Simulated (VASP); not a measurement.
# BAs in VASP: single point with PBEsol

Aim: the single point of BAs with PBEsol.

Program: VASP 6.6.1. These are calculated values, not measurements. Logs are shortened: lines on timing, memory, paths and dates and some standing lists are left out, and cuts for length are marked.

## Step 1: The cell of the first run

The cell holds a slab with vacuum, 2 atoms: a = 3.316 Å, b = 3.316 Å, c = 21.960 Å, α = 90.00°, β = 90.00°, γ = 120.00°.

## Step 2: Single point, PBEsol

The input, INCAR:

```
PREC = Accurate ; ENCUT = 420
EDIFF = 1E-6 ; ISMEAR = 0
SIGMA = 0.04 ; LREAL = F
LASPH = T ; NELM = 120
ALGO = Normal ; ISIF = 2
LWAVE = F ; LCHARG = T
LDIPOL = T ; IDIPOL = 3
DIPOL = 0.5 0.5 0.654 ; GGA = PS
LELF = T ; LVHAR = T
LVACPOTAV = T ; NBANDS = 11
GGA_COMPAT = F ; NELMDL = -8
```

The input, KPOINTS:

```
regular mesh
0
Gamma
  12 12 1
```

The input, POSCAR:

```
BAs
1.0
    3.3161001911      0.0000000000      0.0000000000
   -1.6580500956      2.8718270070      0.0000000000
    0.0000000000      0.0000000000     21.9600000000
B As
1 1
Direct
    0.3333333333      0.6666666667      0.6547987728
    0.0000000000      0.0000000000      0.6532819439
```

Potentials or basis: VASP PAW PBE potentials, release 64 (B, As).

On the command line:

```sh
$ cat potpaw_PBE.64/B/POTCAR potpaw_PBE.64/As/POTCAR > POTCAR
$ mpirun -np 1 vasp_std > vasp.out
```

OUTCAR:

```text
PREC = Accurate
   ENCUT = 420
   EDIFF = 1E-6
   ISMEAR = 0
   LREAL = F
   LASPH = T
   NELM = 120
   ISIF = 2
   GGA = PS
   NELMDL = -8

 ion  position               nearest neighbor table
   1  0.333  0.667  0.655-   2 1.91   2 1.91   2 1.91
   2  0.000  0.000  0.653-   1 1.91   1 1.91   1 1.91

  LATTYP: Found a hexagonal cell.
 ALAT       =     3.3161001911
 C/A-ratio  =     6.6222365835

  Lattice vectors:

 A1 = (   3.3161001911,   0.0000000000,   0.0000000000)
 A2 = (  -1.6580500956,   2.8718270070,   0.0000000000)
 A3 = (   0.0000000000,   0.0000000000,  21.9600000000)

Analysis of symmetry for initial positions (statically):
=====================================================================
 Subroutine PRICEL returns:
 Original cell was already a primitive cell.

 Routine SETGRP: Setting up the symmetry group for a
 hexagonal supercell.

 Subroutine GETGRP returns: Found  6 space group operations
 (whereof  6 operations were pure point group operations)
 out of a pool of 24 trial point group operations.

The static configuration has the point symmetry C_3v.

Analysis of symmetry for dynamics (positions and initial velocities):
=====================================================================
 Subroutine PRICEL returns:
 Original cell was already a primitive cell.

 Routine SETGRP: Setting up the symmetry group for a
 hexagonal supercell.

 Subroutine GETGRP returns: Found  6 space group operations
 (whereof  6 operations were pure point group operations)
 out of a pool of 24 trial point group operations.

The dynamic configuration has the point symmetry C_3v.

 Subroutine INISYM returns: Found  6 space group operations
 (whereof  6 operations are pure point group operations),
 and found     1 'primitive' translations

----------------------------------------------------------------------------------------

                                     Primitive cell

  volume of cell :     209.1309

  direct lattice vectors                    reciprocal lattice vectors
     3.316100191  0.000000000  0.000000000     0.301559043  0.174105195  0.000000000
    -1.658050096  2.871827007  0.000000000     0.000000000  0.348210389  0.000000000
     0.000000000  0.000000000 21.960000000     0.000000000  0.000000000  0.045537341

  length of vectors
     3.316100191  3.316100191 21.960000000     0.348210389  0.348210389  0.045537341

  position of ions in fractional coordinates (direct lattice)
     0.333333333  0.666666667  0.654798773
     0.000000000  0.000000000  0.653281944

  ion indices of the primitive-cell ions
   primitive index   ion index
                 1           1
                 2           2

----------------------------------------------------------------------------------------

 KPOINTS: regular mesh

Automatic generation of k-mesh.
 Grid dimensions read from file:
 generate k-points for:   12   12    1

 Generating k-lattice:

  Cartesian coordinates                     Fractional coordinates (reciprocal lattice)
     0.025129920  0.014508766  0.000000000     0.083333333  0.000000000  0.000000000
     0.000000000  0.029017532  0.000000000     0.000000000  0.083333333  0.000000000
     0.000000000  0.000000000  0.045537341     0.000000000  0.000000000  1.000000000

  Length of vectors
     0.029017532  0.029017532  0.045537341

  Shift w.r.t. Gamma in fractional coordinates (k-lattice)
     0.000000000  0.000000000  0.000000000

 Subroutine IBZKPT returns following result:
 ===========================================

 Found     19 irreducible k-points:

 Following reciprocal coordinates:
            Coordinates               Weight
  0.000000  0.000000  0.000000      1.000000
  0.083333  0.000000  0.000000      6.000000
  0.166667  0.000000  0.000000      6.000000
  0.250000 -0.000000  0.000000      6.000000
  0.333333  0.000000  0.000000      6.000000
  0.416667  0.000000  0.000000      6.000000
[... 11 lines left out ...]
  0.333333  0.250000  0.000000     12.000000
  0.333333  0.333333  0.000000      2.000000
   k-points           NKPTS =     19   k-points in BZ     NKDIM =     19   number of bands    NBANDS=     11
   number of dos      NEDOS =    301   number of ions     NIONS =      2
   total plane-waves  NPLWV =  86400
   dimension x,y,z NGX =    24 NGY =   24 NGZ =  150
   dimension x,y,z NGXF=    48 NGYF=   48 NGZF=  300
   ions per type =               1   1
   NGX,Y,Z   is equivalent  to a cutoff of  12.03, 12.03, 11.36 a.u.
   NGXF,Y,Z  is equivalent  to a cutoff of  24.06, 24.06, 22.71 a.u.
 SYSTEM =  unknown system
   PREC   = accura    normal or accurate (medium, high low for compatibility)
   ISTART =      0    job   : 0-new  1-cont  2-samecut
   ICHARG =      2    charge: 1-file 2-atom 10-const
   ISPIN  =      1    spin polarized calculation?
   LNONCOLLINEAR =      F non collinear calculations
   LSORBIT =      F    spin-orbit coupling
   LASPH  =      T    aspherical Exc in radial PAW
   ENCUT  =  420.0 eV  30.87 Ry    5.56 a.u.   5.54  5.54 36.70*2*pi/ulx,y,z
   NELM   =    120;   NELMIN=  2; NELMDL= -8     # of ELM steps
   EDIFF  = 0.1E-05   stopping-criterion for ELM
   LREAL  =      F    real-space projection
   EDIFFG = 0.1E-04   stopping-criterion for IOM
   NSW    =      0    number of steps for IOM
   IBRION =     -1    ionic relax: 0-MD 1-quasi-New 2-CG
   NFREE  =      0    steps in history (QN), initial steepest desc. (CG)
   ISIF   =      2    stress and relaxation
   ISYM   =      2    0-nonsym 1-usesym 2-fastsym
   POTIM  = 0.5000    time-step for ionic-motion
   TEBEG  =    0.0;   TEEND  =   0.0 temperature during run
   PSTRESS=    0.0 pullay stress
   NELECT =       8.0000    total number of electrons
   NUPDOWN=      -1.0000    fix difference up-down
   EMIN   =  10.00;   EMAX   =-10.00  energy-range for DOS
   EFERMI =   0.00;   METHOD = LEGACY
   ISMEAR =     0;   SIGMA  =   0.04  broadening in eV -4-tet -1-fermi 0-gaus
   EFERMI_NEDOS =   21; number of points for ismear=-14 and -15
   IALGO  =     38    algorithm
   IMIX   =      4    mixing-type and parameters
     AMIX     =   0.40;   BMIX     =  1.00
     AMIX_MAG =   1.60;   BMIX_MAG =  1.00
  volume/ion in A,a.u.               =     104.57       705.64
  Fermi-wavevector in a.u.,A,eV,Ry     =   0.551610  1.042392  4.139892  0.304274
  Thomas-Fermi vector in A             =   1.583689
   LORBIT       =      0    0 simple, 1 ext, 2 COOP (PROOUT), +10 PAW based schemes
   GGA     = PS    functional components
   LHFCALC =     F    Hartree Fock is set to
   AEXX    =    0.0000 exact exchange contribution
   IVDW    =     0    specifies the selected vdW correction
   LEPSILON=     F    determine dielectric tensor
   LRPA    =     F    only Hartree local field effects (RPA)
 non-spin polarized calculation
 Gauss-broadening in eV      SIGMA  =   0.04
  energy-cutoff  :      420.00
  volume of cell :      209.13
 maximum number of plane-waves:      4153
 NGX is ok and might be reduce to    24
   NGX = 11   NGY = 11   NGZ = 73

 dipolmoment           0.000000      0.000000     -0.000001 electrons x Angstroem

 number of electron       8.0000001 magnetization

 dipolmoment           0.000000      0.000000      0.001710 electrons x Angstroem

 Free energy of the ion-electron system (eV)
  ---------------------------------------------------
  ext. energy  EPLUGINS =         0.00000000
  ---------------------------------------------------
  free energy    TOTEN  =       -11.22085538 eV

  energy without entropy =      -11.22085538  energy(sigma->0) =      -11.22085538

 E-fermi :  -3.2689     XC(G=0):  -1.9865

 val. band max:       -3.5144988718   @ k =   0.3333   0.3333   0.0000
 cond. band min:      -2.8088729212   @ k =   0.3333   0.3333   0.0000
 fundamental gap:      0.7056259507
 Fermi energy:        -3.2688928471

 k-point     1 :       0.0000    0.0000    0.0000
  band No.  band energies     occupation
      1     -17.6567      2.00000
      2      -7.7148      2.00000
      3      -4.9653      2.00000
      4      -4.9653      2.00000
      5       0.1167      0.00000
      6       1.0424      0.00000
      7       1.1793      0.00000
      8       1.4678      0.00000
      9       1.4911      0.00000
     10       1.4911      0.00000
     11       2.2468      0.00000

 k-point     2 :       0.0833    0.0000    0.0000
  band No.  band energies     occupation
      1     -17.5554      2.00000
      2      -7.6000      2.00000
      3      -5.6011      2.00000
      4      -5.1940      2.00000
      5       0.2374      0.00000
      6       0.9197      0.00000
      7       1.3019      0.00000
      8       1.5895      0.00000
      9       1.9394      0.00000
     10       2.0039      0.00000
     11       2.3682      0.00000

 k-point     3 :       0.1667    0.0000    0.0000
  band No.  band energies     occupation
      1     -17.2547      2.00000
      2      -7.2585      2.00000
      3      -7.0137      2.00000
      4      -5.7201      2.00000
      5       0.4318      0.00000
      6       0.6260      0.00000
      7       1.6628      0.00000
      8       1.9681      0.00000
      9       2.6561      0.00000
     10       2.9412      0.00000
     11       3.0527      0.00000

 k-point     4 :       0.2500   -0.0000    0.0000
  band No.  band energies     occupation
      1     -16.7670      2.00000
      2      -8.6222      2.00000
      3      -6.7014      2.00000
      4      -6.2943      2.00000
      5      -0.0599      0.00000
      6       1.1731      0.00000
      7       1.4235      0.00000
      8       2.3301      0.00000
      9       2.6012      0.00000
     10       3.3869      0.00000
     11       3.6472      0.00000

 k-point     5 :       0.3333    0.0000    0.0000
  band No.  band energies     occupation
      1     -16.1268      2.00000
      2     -10.1504      2.00000
      3      -6.7683      2.00000
      4      -5.9587      2.00000
      5      -0.4713      0.00000
      6      -0.1138      0.00000
      7       2.0651      0.00000
      8       3.1674      0.00000
      9       3.4837      0.00000
     10       4.2379      0.00000
     11       4.5117      0.00000
[... 141 lines left out ...]
 k-point    16 :       0.4167    0.1667    0.0000
  band No.  band energies     occupation
      1     -14.8696      2.00000
      2     -11.7382      2.00000
      3      -8.5583      2.00000
      4      -4.2931      2.00000
      5      -2.2239      0.00000
      6       1.2098      0.00000
      7       3.8416      0.00000
      8       4.3608      0.00000
      9       5.0545      0.00000
     10       6.0315      0.00000
     11       6.3387      0.00000

 k-point    17 :       0.2500    0.2500    0.0000
  band No.  band energies     occupation
      1     -15.2446      2.00000
      2     -10.9063      2.00000
      3      -8.9084      2.00000
      4      -4.8514      2.00000
      5      -1.3949      0.00000
      6       2.5008      0.00000
      7       3.3694      0.00000
      8       3.5154      0.00000
      9       4.2852      0.00000
     10       4.8260      0.00000
     11       4.8829      0.00000

 k-point    18 :       0.3333    0.2500    0.0000
  band No.  band energies     occupation
      1     -14.7446      2.00000
      2     -11.4732      2.00000
      3      -9.3857      2.00000
      4      -4.0575      2.00000
      5      -2.2968      0.00000
      6       2.7664      0.00000
      7       3.1233      0.00000
      8       4.4014      0.00000
      9       5.3139      0.00000
     10       5.9449      0.00000
     11       6.1393      0.00000

 k-point    19 :       0.3333    0.3333    0.0000
  band No.  band energies     occupation
      1     -14.5442      2.00000
      2     -11.5111      2.00000
      3      -9.8054      2.00000
      4      -3.5145      2.00000
      5      -2.8089      0.00000
      6       2.7976      0.00000
      7       3.4534      0.00000
      8       5.0942      0.00000
      9       5.9151      0.00000
     10       6.3382      0.00000
     11       6.9562      0.00000

------------------------ aborting loop because EDIFF is reached ----------------------------------------

  FORCE on cell =-STRESS in cart. coord.  units (eV):
  Direction    XX          YY          ZZ          XY          YZ          ZX
  --------------------------------------------------------------------------------------
  -------------------------------------------------------------------------------------
  Total        1.7493147      1.7493147     -0.0074912     -0.0000000      0.0000000     -0.0000000
  in kB       13.4017117     13.4017117     -0.0573910     -0.0000000      0.0000000     -0.0000000
  external PRESSURE =       8.9153442 kB  Pullay stress =       0.0000000 kB

 VOLUME and BASIS-vectors are now :
 -----------------------------------------------------------------------------
  energy-cutoff  :      420.00
  volume of cell :      209.13
      direct lattice vectors                 reciprocal lattice vectors
     3.316100191  0.000000000  0.000000000     0.301559043  0.174105195  0.000000000
    -1.658050096  2.871827007  0.000000000     0.000000000  0.348210389  0.000000000
     0.000000000  0.000000000 21.960000000     0.000000000  0.000000000  0.045537341

 POSITION                                       TOTAL-FORCE (eV/Angst)
 -----------------------------------------------------------------------------------
     -0.00000      1.91455     14.37938         0.000000     -0.000000     -0.036297
      0.00000      0.00000     14.34607        -0.000000      0.000000      0.036297
 -----------------------------------------------------------------------------------
    total drift:                               -0.000000      0.000000      0.000004

  FREE ENERGIE OF THE ION-ELECTRON SYSTEM (eV)
  ---------------------------------------------------
  free  energy   TOTEN  =       -11.2208553761 eV

  energy  without entropy=      -11.2208553761  energy(sigma->0) =      -11.22085538

 vacuum level on the upper side and lower side of the slab         1.388         1.355
```

It took 1.8 min on 1 thread of Intel Xeon 8259CL, shared host; peak memory 0.27 GiB.

Results:

```yaml
Free_energy: -11.2209 eV
Largest_force: 0.036 eV/Å
Band_gap_on_the_k_mesh: 0.71 eV
```

Forces in eV/Å, atoms in the order of the input:
```
B    0.000  0.000 -0.036
As   0.000  0.000  0.036
```

Caveat: semilocal functionals underestimate gaps, and a narrow one can read as zero; the PAW data sets were made with another functional, which shifts forces and pressure a little.
